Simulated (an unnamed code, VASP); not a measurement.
NbP: VASP beside the unnamed code

```xyz
4
Lattice="-1.6602 1.6602 5.6442 1.6602 -1.6602 5.6442 1.6602 1.6602 -5.6442" Properties=species:S:1:pos:R:3 pbc="T T T"
Nb    0.0000    0.0000    8.4683
Nb    1.6602    0.0000    5.6463
P     0.0000    0.0000    3.7527
P     1.6602    0.0000    0.9306
```

Alike in both runs: functional PBEsol; k mesh 18 × 18 × 18; occupations gaussian, width 0.1 eV; no spin polarisation.

The unnamed code relaxed the structure, and its values are those at the end. VASP's run is a single point on that final structure, the one shown.

```csv
,VASP,unnamed code
version,VASP 6.6.1,unnamed code
potentials or method,"VASP PAW PBE potentials, release 64 (Nb_sv, P)","scalar-relativistic, plane waves, PAW"
plane-wave cutoff (eV),520,420
valence electrons in the cell,36,36
```

```tsv
	VASP	unnamed code	unnamed code less VASP
gap on the k mesh at the Fermi level (eV)	none	none	-
pressure (GPa)	-0.2	0.0	+0.23
```

VASP's potentials were made for PBE, not for PBEsol. A gap of «none» marks a metal or a gap that the smearing closes. With one functional, cell and mesh, what is left measures potentials, basis and numerics.

How long it took:

|  | VASP | unnamed code |
| --- | --- | --- |
| wall time | not given | 11 min |
| run on | 1 core | 2 threads |
| processor | Intel Xeon Platinum 8275CL (Skylake/Cascade Lake) | Intel Xeon at 2.5 GHz (Skylake/Cascade Lake) |
| launch command | `mpirun -np 1 vasp_std > vasp.out` | `dft run input.yaml --threads 2 --pin off --max-ram 5120MiB --backend cpu --events-out ev --progress --plain --runs-dir out` |

Each run was timed once on a host shared with other jobs, which can slow it. The unnamed code's time covers its whole relaxation, of 6 steps. The unnamed code was a development build. These times show the scale of the cost.
